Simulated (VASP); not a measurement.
SnPbO2, 8 atoms in the cell. The structure is monoclinic, space group P2_1/m (No. 11). The conventional cell has a = 5.400 Å, b = 4.700 Å, c = 5.800 Å, α = 90.00°, β = 90.00°, γ = 90.00°. Sn (site symmetry m) has 4 O at 2.19 to 2.45 Å within 2.9 Å. Pb (site symmetry m) has 4 O at 2.19 to 2.45 Å within 2.9 Å. Within 3.0 Å of O (site symmetry m) lie 3 Pb at 2.19 to 2.45 Å and 1 Sn at 2.21 Å and 4 O at 2.90 to 2.99 Å. Within 3.0 Å of O (site symmetry m) lie 3 Sn at 2.19 to 2.45 Å and 1 Pb at 2.21 Å and 4 O at 2.90 to 2.99 Å. 

| Item | Value |
| --- | --- |
| Program | VASP 6.6.1 |
| Task | relaxation of cell and atoms |
| Functional | PBE |
| Potentials or basis | VASP PAW PBE potentials, release 64 (Sn_d, Pb_d, O) |
| Cutoff | 600 eV |
| k mesh | 2 × 3 × 2 |
| Occupations | gaussian, width 0.15 eV |
| Spin | no spin polarisation |
| Dipole correction | no |
| Further INCAR settings | ALGO = Normal; EDIFF = 1e-06; IBRION = 2; EDIFFG = -0.08; NSW = 36; ISIF = 3 |

Potentials or basis: VASP PAW PBE potentials, release 64 (Sn_d, Pb_d, O).

Launch:

```console
$ cat potpaw_PBE.64/Sn_d/POTCAR potpaw_PBE.64/Pb_d/POTCAR potpaw_PBE.64/O/POTCAR > POTCAR
$ mpirun -np 1 vasp_std > vasp.out
```

Hardware: 1 thread of AMD EPYC 9R45 96-Core Processor (Zen 5), on a shared host.

Problem. Estimate the wall time of this run.

Solution. It took 6.2 min on 1 thread of AMD EPYC 9R45 96-Core Processor (Zen 5), with other jobs on the host, peak memory 0.31 GiB. Counts: scf iterations 134, k points 8, ion steps 14.
